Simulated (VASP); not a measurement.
Set up this calculation in VASP 6.6.1, as the native input.

* Task: electric field gradients
* Functional: PBEsol
* Potentials or basis: VASP PAW PBE potentials, release 64 (Mg)
* Cutoff: 520 eV
* k mesh: 16 × 16 × 16
* Occupations: fermi-dirac, width 0.05 eV
* Spin: no spin polarisation
* Dipole correction: no
* Further INCAR settings: ALGO = Normal; EDIFF = 1e-08; NBANDS = 7

The structure of Mg lies in POSCAR:

```
Mg
1.0
   -1.4322050000      1.4765000000      1.4765000000
    1.4765000000     -1.4322050000      1.4765000000
    1.4765000000      1.4765000000     -1.4322050000
Mg
1
Direct
    0.0000000000      0.0000000000      0.0000000000
```

This cell differs from its parent crystal: equal xy, yz and zx shear strains of +3 %.

The input as run:

INCAR

```
SYSTEM = Mg
ALGO = Normal
EDIFF = 1E-8
ENCUT = 520
GGA = PS
GGA_COMPAT = .FALSE.
ISIF = 2
ISMEAR = -1
LASPH = .TRUE.
LCHARG = .FALSE.
LEFG = .TRUE.
LREAL = .FALSE.
LWAVE = .FALSE.
NBANDS = 7
NELM = 120
PREC = Accurate
SIGMA = 0.05
```

KPOINTS

```
k-points
0
G
  16 16 16
  0 0 0
```

Potentials or basis: VASP PAW PBE potentials, release 64 (Mg).

Command:

```sh
$ cat potpaw_PBE.64/Mg/POTCAR > POTCAR
$ mpirun -np 1 vasp_std > vasp.out
```

It gave:

The pressure is 61.7 GPa. The band gap on the k mesh is zero (bands 1 and 2 overlap by 5.06 eV) and the largest electric field gradient by atom is Mg +1.8 V/Å².

Caveat: the cell differs from its parent crystal (equal xy, yz and zx shear strains of +3 %); the cell stands under pressure; without QUAD_EFG the Cq values of the log hold for a quadrupole moment of 1 mb, not for the nuclei; the PAW data sets were made with another functional, which shifts forces and pressure a little.

Wall time 15 s on 1 thread of Intel Xeon 8481C, with other jobs on the host, peak memory 0.16 GiB.
